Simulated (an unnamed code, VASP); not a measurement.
**AlH4 in VASP and in the unnamed code**

```xyz
5
Lattice="3.0519 0.0000 0.0000 0.0000 3.0519 0.0000 0.0000 0.0000 6.0921" Properties=species:S:1:pos:R:3 pbc="T T T"
Al    1.5259    1.5259    0.0000
H     2.0172    2.0172    3.0461
H     1.0347    1.0347    3.0461
H     1.0347    2.0172    3.0461
H     2.0172    1.0347    3.0461
```

Alike in both runs: task relaxation of cell and atoms; functional PBE; k mesh 6 × 6 × 4; occupations gaussian, width 0.1 eV; no spin polarisation.

```csv
,VASP,unnamed code
version,VASP 6.6.1,unnamed code
potentials or method,"VASP PAW PBE potentials, release 64 (Al, H), cutoff 600 eV","scalar-relativistic, plane waves, PAW"
valence electrons in the cell,7,7
```

The unnamed code gave:

```
gap on the k mesh at the Fermi level, each at its own relaxed structure (eV)  : none
relaxed volume (Å³/atom)                                                      : 8.69
relaxed length of the cell vector where the two differ most in proportion (Å) : 6.561
```

What did VASP give for the same quantities?

gap on the k mesh at the Fermi level, each at its own relaxed structure (eV): none; relaxed volume (Å³/atom): 8.58; relaxed length of the cell vector where the two differ most in proportion (Å): 6.492.

A gap of «none» marks a metal or a gap that the smearing closes.

Noted on VASP's run: the volume moved by over 15 %.

Cost of the runs:

- unnamed code: 17 s of wall time on 1 thread of an Intel Xeon at 2.7 GHz, started by `dft run input.yaml --threads 1 --pin off --max-ram 2560MiB --backend cpu --events-out ev --progress --plain --runs-dir out`.

Each time is that of a single run on a shared host, so it is rough. The unnamed code's time covers its whole relaxation, of 9 steps. The unnamed code was a development build. These times show the scale of the cost.
